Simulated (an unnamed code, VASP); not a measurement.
## Two plane-wave programs on ZrTeSe

```
Zr Se Te
1.0
     3.92204    0.00000    0.00000
    -1.96102    3.39659    0.00000
     0.00000    0.00000   31.08631
Zr Se Te
1 1 1
Direct
  0.00000 0.00000 0.29377
  0.33333 0.66667 0.34047
  0.66667 0.33333 0.23431
```

Alike in both runs: task single point; functional PBE; k mesh 12 × 12 × 1; occupations fermi-dirac, width 0.02 eV; no spin polarisation.

|  | VASP | unnamed code |
| --- | --- | --- |
| version | VASP 6.6.1 | unnamed code |
| potentials or method | VASP PAW PBE potentials, release 64 (Zr_sv, Se, Te) | plane waves, PAW |
| plane-wave cutoff (eV) | 520 | 420 |
| valence electrons in the cell | 24 | 44 |

VASP gave:

| Quantity | Value |
| --- | --- |
| rms of the force components (eV/Å) | 0.089 |

Q: Estimate the unnamed code's values.

A: rms of the force components (eV/Å): 0.082.

Atom by atom the forces differ by 0.007 eV/Å (rms over components). VASP's potentials hold 24 valence electrons a cell and the unnamed code's 44, so a difference there can come from the potentials and not from the codes.

Spin-orbit coupling is off throughout.

How long it took:

|  | VASP | unnamed code |
| --- | --- | --- |
| wall time | not given | 13 s |
| run on | 1 core | 2 threads |
| processor | Intel Xeon 6975P-C (Granite Rapids) | AMD EPYC 7R13 (Zen 3) |
| launch command | `mpirun -np 1 vasp_std > vasp.out` | `dft run input.yaml --threads 2 --pin off --max-ram 29491MiB --backend cpu --events-out ev --progress --plain --runs-dir out` |

Each time is that of a single run on a host shared with other jobs, which can slow it. A time includes anything else that the run computed. The unnamed code was a development build. These times show the scale of the cost.
